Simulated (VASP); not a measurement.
**HgTe: single point with PBEsol**

The system is HgTe.

```
Hg Te
1.0
     4.60317    0.00000    0.00000
    -2.30159    3.98646    0.00000
     0.00000    0.00000    9.97262
Hg Te
3 3
Direct
  0.35668 0.35668 0.00000
  0.00000 0.64332 0.66667
  0.64332 0.00000 0.33333
  0.46508 0.46508 0.50000
  0.00000 0.53492 0.16667
  0.53492 0.00000 0.83333
```

This cell differs from its parent crystal: biaxial strain in the a-b plane: +2.0 %, then relaxed in part.

```json
{
 "Program": "VASP 6.6.1",
 "Task": "single point",
 "Functional": "PBEsol",
 "Potentials or basis": "VASP PAW PBE potentials, release 64 (Hg, Te)",
 "Cutoff": "520 eV",
 "k mesh": "12 × 12 × 4",
 "Occupations": "gaussian, width 0.02 eV",
 "Spin": "no spin polarisation",
 "Dipole correction": "no",
 "Further INCAR settings": "ALGO = Normal; EDIFF = 1e-06; NBANDS = 36"
}
```

The pressure is -0.3 GPa, the largest force is 0.031 eV/Å and the band gap on the k mesh is 0.30 eV, indirect (least direct gap 0.38 eV).

Forces in eV/Å, atoms in the order of the input:
```
Hg   0.003  0.006  0.000
Hg   0.003 -0.006  0.000
Hg  -0.007  0.000  0.000
Te  -0.016 -0.027  0.000
Te  -0.016  0.027  0.000
Te   0.031  0.000  0.000
```

Stress tensor (GPa, compression positive):
```
-0.58  0.00  0.00
 0.00 -0.58  0.00
 0.00  0.00  0.18
```

Levels at points of the mesh, in eV from the valence-band top:
```csv
k point,band 25,band 26,band 27,band 28,band 29,band 30
"(0.00, 0.00, 0.00)",-0.31,-0.31,-0.08,0.30,1.92,1.92
"(0.50, 0.00, 0.00)",-1.51,-1.21,-0.93,0.69,1.24,1.75
"(0.00, 0.00, 0.50)",-0.37,-0.37,0.00,1.29,1.29,1.87
"(0.50, 0.00, 0.50)",-2.08,-1.27,-0.91,0.85,1.37,2.38
```

Run time: 7.6 min on 1 thread of Intel(R) Xeon(R) Platinum 8259CL CPU @ 2.50GHz (Skylake/Cascade Lake), with other jobs on the host, peak memory 0.54 GiB.

Caveat: the cell differs from its parent crystal (biaxial strain in the a-b plane: +2.0 %, then relaxed in part); the PAW data sets were made with another functional, which shifts forces and pressure a little; spin-orbit coupling is left out, which moves the levels of the heavy elements. A k mesh can miss the band edges.
